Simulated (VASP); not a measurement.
# Sr8Sn7O24 (a cell with a defect) in VASP: single point with PBEsol

Aim: the single point of Sr8Sn7O24 (a cell with a defect) with PBEsol.

All numbers are computed with VASP 6.6.1; they aren't measurements. Logs are shortened: lines on timing, memory, paths and dates and some standing lists are left out, and cuts for length are marked.

## (1) The cell of the first run

The cell holds a defect, 39 atoms: a = 8.117 Å, b = 8.117 Å, c = 8.117 Å, α = 90.00°, β = 90.00°, γ = 90.00°.

## (2) Single point, PBEsol, collinear spin

INCAR reads:

```
SYSTEM = Sr8Sn7O24
ALGO = Normal ; EDIFF = 1E-6
ENCUT = 520 ; GGA = PS
GGA_COMPAT = .FALSE. ; ISIF = 2
ISMEAR = -1 ; ISPIN = 2
ISYM = 0 ; LASPH = .TRUE.
LCHARG = .FALSE. ; LORBIT = 11
LREAL = Auto ; LWAVE = .FALSE.
MAGMOM = 0 0 0 0 0 0 0 0 0 0 0 0 0 0 0 0.167 0.167 0 0 0 0 0 0 0.167 0 0 0 0.167 0 0 0 0.167 0 0.167 0 0 0 0 0 ; NBANDS = 190
NELECT = 321.0 ; NELM = 200
PREC = Accurate ; SIGMA = 0.05
```

KPOINTS reads:

```
Automatic mesh
0
Gamma
  1 1 1
  0.25 0.25 0.25
```

POSCAR reads:

```
Sr8Sn7O24
1.0
    8.1167000000      0.0000000000      0.0000000000
    0.0000000000      8.1167000000      0.0000000000
    0.0000000000      0.0000000000      8.1167000000
Sr Sn O
8 7 24
Direct
    0.0246470000      0.0136330000      0.0014380000
    0.0336870000      0.0162240000      0.4761040000
    0.0023090000      0.4888890000      0.0294740000
    0.9925640000      0.4943110000      0.5033720000
    0.5083010000      0.0059630000      0.9962270000
    0.4981230000      0.0117310000      0.4698910000
    0.4669240000      0.4841000000      0.0238070000
    0.4760770000      0.4870950000      0.4988220000
    0.2503530000      0.2501390000      0.7499200000
    0.2503360000      0.7501560000      0.2499220000
    0.2502760000      0.7501980000      0.7499590000
    0.7503300000      0.2502240000      0.2499130000
    0.7502380000      0.2501870000      0.7498180000
    0.7503740000      0.7502120000      0.2498740000
    0.7503320000      0.7502400000      0.7498240000
    0.2210740000      0.2803180000      0.9899790000
    0.2792450000      0.2202720000      0.5098030000
    0.2077700000      0.7200870000      0.9969060000
    0.2929470000      0.7802650000      0.5030040000
    0.7830350000      0.2110260000      0.9980960000
    0.7173880000      0.2893670000      0.5015810000
    0.7916080000      0.7942660000      0.0003920000
    0.7090050000      0.7061630000      0.4992780000
    0.9917010000      0.2738820000      0.2795290000
    0.9973400000      0.2088600000      0.7191320000
    0.9985490000      0.7290180000      0.2912070000
    0.9992860000      0.7896390000      0.7048570000
    0.5090550000      0.2264580000      0.2197050000
    0.5032110000      0.2915480000      0.7807070000
    0.5021680000      0.7713800000      0.2085540000
    0.5013450000      0.7106320000      0.7947640000
    0.2371480000      0.9930780000      0.2297330000
    0.2794750000      0.9986380000      0.7895090000
    0.2636560000      0.5072870000      0.2703040000
    0.2209840000      0.5016940000      0.7106620000
    0.7704450000      0.9983680000      0.2957440000
    0.6955370000      0.9996570000      0.7225920000
    0.7304580000      0.5020660000      0.2039680000
    0.8049590000      0.5007340000      0.7769340000
```

Potentials or basis: VASP PAW PBE potentials, release 64 (Sr_sv, Sn_d, O).

Started as:

```console
cat potpaw_PBE.64/Sr_sv/POTCAR potpaw_PBE.64/Sn_d/POTCAR potpaw_PBE.64/O/POTCAR > POTCAR
mpirun -np 1 vasp_std > vasp.out
```

OUTCAR:

```text
SYSTEM = Sr8Sn7O24
   EDIFF = 1E-6
   ENCUT = 520
   GGA = PS
   ISIF = 2
   ISMEAR = -1
   ISPIN = 2
   ISYM = 0
   LASPH = .TRUE.
   LORBIT = 11
   LREAL = Auto
   NELECT = 321.0
   NELM = 200
   PREC = Accurate

 ion  position               nearest neighbor table
   1  0.025  0.014  0.001-  20 2.53  32 2.54  22 2.60  16 2.69  33 2.69  25 2.79  18 2.81  27 3.02
                            24 3.10  36 3.16  26 3.30   9 3.35  10 3.46  11 3.48  37 3.50  12 3.57
   2  0.034  0.016  0.476-  25 2.53  36 2.59  32 2.60  17 2.61  27 2.63  24 2.65  26 2.79  19 2.85
                            33 3.24  10 3.34  21 3.40  37 3.40   9 3.41  12 3.50  11 3.56  14 3.65
   3  0.002  0.489  0.029-  16 2.47  18 2.52  39 2.60  38 2.62  24 2.68  26 2.88  20 2.88  34 2.89
                            22 3.02  35 3.14  12 3.34  25 3.39  10 3.43  14 3.45   9 3.60  13 3.62
   4  0.993  0.494  0.503-  35 2.50  24 2.55  26 2.57  39 2.69  21 2.78  23 2.87  27 2.90  34 2.90
                            25 2.90  17 3.22  38 3.23  19 3.37  13 3.43  12 3.47  15 3.49   9 3.51
   5  0.508  0.006  0.996-  33 2.50  28 2.55  30 2.57  37 2.69  20 2.78  22 2.87  31 2.90  29 2.90
                            32 2.91  16 3.22  36 3.23  18 3.37  13 3.43  12 3.47  15 3.49   9 3.51
   6  0.498  0.012  0.470-  17 2.48  19 2.52  37 2.60  36 2.63  28 2.68  30 2.88  32 2.88  21 2.88
                            23 3.02  33 3.14  12 3.34  29 3.39  10 3.43  14 3.45   9 3.60  13 3.62
   7  0.467  0.484  0.024-  29 2.53  38 2.60  34 2.60  16 2.61  31 2.63  28 2.65  30 2.79  18 2.85
                            35 3.24  10 3.34  20 3.40  39 3.40   9 3.41  12 3.50  11 3.56  14 3.65
   8  0.476  0.487  0.499-  21 2.53  34 2.54  23 2.60  17 2.69  35 2.69  29 2.79  19 2.81  31 3.02
                            28 3.11  38 3.16  30 3.30   9 3.35  10 3.46  11 3.47  39 3.50  12 3.57
   9  0.250  0.250  0.750-  17 1.98  16 1.98  33 2.08  35 2.08  29 2.09  25 2.10   1 3.35   8 3.35
[... 23 lines left out ...]
  26  0.999  0.729  0.291-  14 2.05  10 2.08   4 2.57   2 2.79   3 2.88   1 3.30
  27  0.999  0.790  0.705-  15 2.08  11 2.09   2 2.63   4 2.90   1 3.02
  28  0.509  0.226  0.220-  12 1.98   5 2.55   7 2.65   6 2.68   8 3.11
  29  0.503  0.292  0.781-  13 2.05   9 2.09   7 2.53   8 2.79   5 2.90   6 3.39
  30  0.502  0.771  0.209-  14 2.05  10 2.08   5 2.57   7 2.79   6 2.88   8 3.30
  31  0.501  0.711  0.795-  15 2.08  11 2.09   7 2.63   5 2.90   8 3.02
  32  0.237  0.993  0.230-  10 1.98   1 2.54   2 2.60   6 2.88   5 2.91
  33  0.279  0.999  0.790-  11 2.06   9 2.08   5 2.50   1 2.69   6 3.14   2 3.24
  34  0.264  0.507  0.270-  10 1.98   8 2.54   7 2.60   3 2.89   4 2.90
  35  0.221  0.502  0.711-  11 2.06   9 2.08   4 2.50   8 2.69   3 3.14   7 3.24
  36  0.770  0.998  0.296-  14 2.05  12 2.08   2 2.59   6 2.63   1 3.16   5 3.23
  37  0.696  1.000  0.723-  15 2.08  13 2.09   6 2.60   5 2.69   2 3.40   1 3.50
  38  0.730  0.502  0.204-  14 2.05  12 2.08   7 2.60   3 2.62   8 3.16   4 3.23
  39  0.805  0.501  0.777-  15 2.08  13 2.09   3 2.60   4 2.69   7 3.40   8 3.50

IMPORTANT INFORMATION: All symmetrisations will be switched off!
NOSYMM: (Re-)initialisation of all symmetry stuff for point group C_1.

[... 201 lines left out ...]
 spin component 1

 k-point     1 :       0.2500    0.2500    0.2500
  band No.  band energies     occupation
      1     -28.6741      1.00000
      2     -28.6719      1.00000
      3     -28.6625      1.00000
      4     -28.6603      1.00000
      5     -28.5697      1.00000
      6     -28.5672      1.00000
[... 689 lines left out ...]
    171       9.9740      0.00000
    172      10.0623      0.00000
 Fermi energy:         3.2304598396

 spin component 2

 k-point     1 :       0.2500    0.2500    0.2500
  band No.  band energies     occupation
      1     -28.6740      1.00000
      2     -28.6718      1.00000
      3     -28.6625      1.00000
      4     -28.6603      1.00000
      5     -28.5686      1.00000
      6     -28.5661      1.00000
[... 689 lines left out ...]
    171      10.0054      0.00000
    172      10.1012      0.00000
 [bands above 172 left out]

------------------------ aborting loop because EDIFF is reached ----------------------------------------

  FORCE on cell =-STRESS in cart. coord.  units (eV):
  Direction    XX          YY          ZZ          XY          YZ          ZX
  --------------------------------------------------------------------------------------
  -------------------------------------------------------------------------------------
  Total       -7.7000626     -8.5691513     -8.3765276     -1.6763651      1.0536320     -0.6727703
  in kB      -23.0709966    -25.6749679    -25.0978271     -5.0227402      3.1569016     -2.0157603
  external PRESSURE =     -24.6145972 kB  Pullay stress =       0.0000000 kB

 VOLUME and BASIS-vectors are now :
 -----------------------------------------------------------------------------
  energy-cutoff  :      520.00
  volume of cell :      534.73
      direct lattice vectors                 reciprocal lattice vectors
     8.116700000  0.000000000  0.000000000     0.123202779  0.000000000  0.000000000
     0.000000000  8.116700000  0.000000000     0.000000000  0.123202779  0.000000000
     0.000000000  0.000000000  8.116700000     0.000000000  0.000000000  0.123202779

 POSITION                                       TOTAL-FORCE (eV/Angst)
 -----------------------------------------------------------------------------------
      0.20005      0.11065      0.01167         0.022479     -0.024521      0.015001
      0.27343      0.13169      3.86439        -0.020589     -0.005907     -0.036022
      0.01874      3.96817      0.23923        -0.067133     -0.006614     -0.017252
      8.05634      4.01217      4.08572         0.003731      0.042058     -0.026564
      4.12573      0.04840      8.08608        -0.003045     -0.045298      0.027207
      4.04311      0.09522      3.81396         0.069039      0.006010      0.019030
[... 31 lines left out ...]
      5.92891      4.07512      1.65555         0.007825      0.004352      0.005503
      6.53361      4.06431      6.30614         0.000540     -0.007537      0.048274
 -----------------------------------------------------------------------------------
    total drift:                               -0.017019     -0.011424     -0.002998

  FREE ENERGIE OF THE ION-ELECTRON SYSTEM (eV)
  ---------------------------------------------------
  free  energy   TOTEN  =      -253.7705248461 eV

  energy  without entropy=     -253.5888843499  energy(sigma->0) =     -253.67970460

 total charge

# of ion       s       p       d       tot
------------------------------------------
    1        2.000   5.759   0.196   7.955
    2        2.002   5.763   0.206   7.970
    3        2.001   5.762   0.206   7.969
    4        2.000   5.758   0.199   7.957
    5        2.000   5.758   0.199   7.958
    6        2.001   5.762   0.206   7.969
[... 31 lines left out ...]
   38        1.559   3.434   0.000   4.993
   39        1.558   3.412   0.000   4.970
--------------------------------------------------
tot         59.839 135.595  74.321 269.755

 magnetization (x)

# of ion       s       p       d       tot
------------------------------------------
    1       -0.001   0.001  -0.002  -0.002
    2       -0.001   0.002  -0.003  -0.002
    3       -0.000   0.002  -0.002  -0.000
    4       -0.001   0.001  -0.002  -0.001
    5       -0.001   0.001  -0.002  -0.001
    6       -0.000   0.002  -0.002  -0.000
[... 31 lines left out ...]
   38        0.001   0.112   0.000   0.112
   39        0.001   0.119   0.000   0.120
--------------------------------------------------
tot         -0.013   4.071   0.067   4.124
```

OSZICAR:

```text
N       E                     dE             d eps       ncg     rms          rms(c)
DAV:   1     0.564677413213E+04    0.56468E+04   -0.13471E+05  3040   0.219E+03
DAV:   2     0.883754113465E+03   -0.47630E+04   -0.45749E+04  3280   0.676E+02
DAV:   3    -0.164563436717E+03   -0.10483E+04   -0.10037E+04  3330   0.273E+02
DAV:   4    -0.273453681554E+03   -0.10889E+03   -0.10542E+03  3872   0.918E+01
[... 23 lines left out ...]
DAV:  28    -0.253770519011E+03   -0.38060E-04   -0.28806E-04  3848   0.481E-02    0.394E-02
DAV:  29    -0.253770515402E+03    0.36094E-05   -0.62195E-05  4000   0.278E-02    0.344E-02
DAV:  30    -0.253770524534E+03   -0.91330E-05   -0.32726E-05  3880   0.208E-02    0.196E-02
DAV:  31    -0.253770524519E+03    0.15916E-07   -0.10859E-05  3048   0.968E-03    0.109E-02
DAV:  32    -0.253770524846E+03   -0.32751E-06   -0.36179E-06  2176   0.632E-03
   1 F= -.25377052E+03 E0= -.25367970E+03  d E =-.181640E+00  mag=     4.9255
```

stdout:

```text
POSCAR found type information on POSCAR SrSnO
 POSCAR found :  3 types and      39 ions
 scaLAPACK will be used
 -----------------------------------------------------------------------------
|                                                                             |
|                                                                             |
|     You enforced a specific xc type in the INCAR file but a different       |
|     I HOPE YOU KNOW WHAT YOU ARE DOING!                                     |
|                                                                             |
 -----------------------------------------------------------------------------

 LDA part: xc-table for (Slater+PW92), standard interpolation
 POSCAR, INCAR and KPOINTS ok, starting setup
 FFT: planning ... GRIDC
 FFT: planning ... GRID_SOFT
 FFT: planning ... GRID
 WAVECAR not read
 entering main loop
 the old and the new charge density differ
 old charge density:   322.00000 new  321.00001
    0.515E+01
```

Wall time 86 min (1 thread of Intel Xeon 8259CL, shared host); peak memory 1 GiB.

Results:

* Free energy: -253.7705 eV
* Largest force: 0.170 eV/Å
* Net moment: 4.93 μB per cell
* Site moments: Sr -0.00; Sn -0.00, -0.01 (each value once); O +0.35, +0.10, +0.12, +0.36, +0.11, +0.13 (each value once) μB
* Valence electrons inside the program's atomic spheres: Sr 7.96, 7.97 (each value once); Sn 12.50, 12.36, 12.38, 12.28 (each value once); O 4.91, 5.00, 4.99, 4.97, 4.90, 4.96 (each value once)

Forces in eV/Å, atoms in the order of the input:
```
Sr   0.022 -0.025  0.015
Sr  -0.021 -0.006 -0.036
Sr  -0.067 -0.007 -0.017
Sr   0.004  0.042 -0.027
Sr  -0.003 -0.045  0.027
Sr   0.069  0.006  0.019
Sr   0.020  0.007  0.035
Sr  -0.023  0.023 -0.015
Sn  -0.010 -0.002  0.000
Sn  -0.002  0.004  0.001
Sn  -0.001  0.000  0.000
Sn   0.004  0.001 -0.003
Sn   0.002 -0.003  0.002
Sn  -0.001  0.003  0.000
Sn  -0.004 -0.002  0.000
O   -0.057 -0.055  0.081
O    0.062  0.053 -0.082
O    0.011 -0.004  0.052
O   -0.012  0.005 -0.055
O   -0.059  0.007  0.058
O    0.060 -0.007 -0.058
O   -0.011 -0.009 -0.056
O    0.014  0.011  0.058
O    0.106 -0.029 -0.008
O    0.031  0.022 -0.013
O    0.002 -0.035 -0.019
O    0.014  0.036 -0.009
O   -0.108  0.027  0.010
O   -0.032 -0.022  0.014
O    0.000  0.039  0.020
O   -0.014 -0.037  0.010
O   -0.101  0.094 -0.099
O   -0.007  0.001 -0.011
O    0.101 -0.094  0.099
O    0.009  0.005  0.007
O   -0.009 -0.005 -0.007
O    0.000  0.007 -0.047
O    0.008  0.004  0.006
O    0.001 -0.008  0.048
```

Levels at points of the mesh, in eV from the Fermi level:
Spin up:
```
           k point  band 159  band 160  band 161  band 162  band 163  band 164  band 165  band 166  band 167  band 168
(0.25, 0.25, 0.25)     -0.32     -0.29     -0.24     -0.23     -0.21      3.43      4.91      4.95      5.37      6.13
```
Spin down:
| k point | band 154 | band 155 | band 156 | band 157 | band 158 | band 159 | band 160 | band 161 | band 162 | band 163 |
| --- | --- | --- | --- | --- | --- | --- | --- | --- | --- | --- |
| (0.25, 0.25, 0.25) | -0.22 | -0.18 | -0.09 | -0.06 | -0.01 | 0.04 | 0.05 | 0.12 | 0.23 | 0.29 |

Caveat: the k points lie up to 0.39 Å⁻¹ apart; the cell carries a net charge on a neutralising background, which shifts energy and pressure; the cell is charged against a uniform background, so pressure and absolute levels hang on convention; a moment this small can come from the mesh or the smearing; the PAW data sets were made with another functional, which shifts forces and pressure a little; spin-orbit coupling is left out, which moves the levels of the heavy elements.
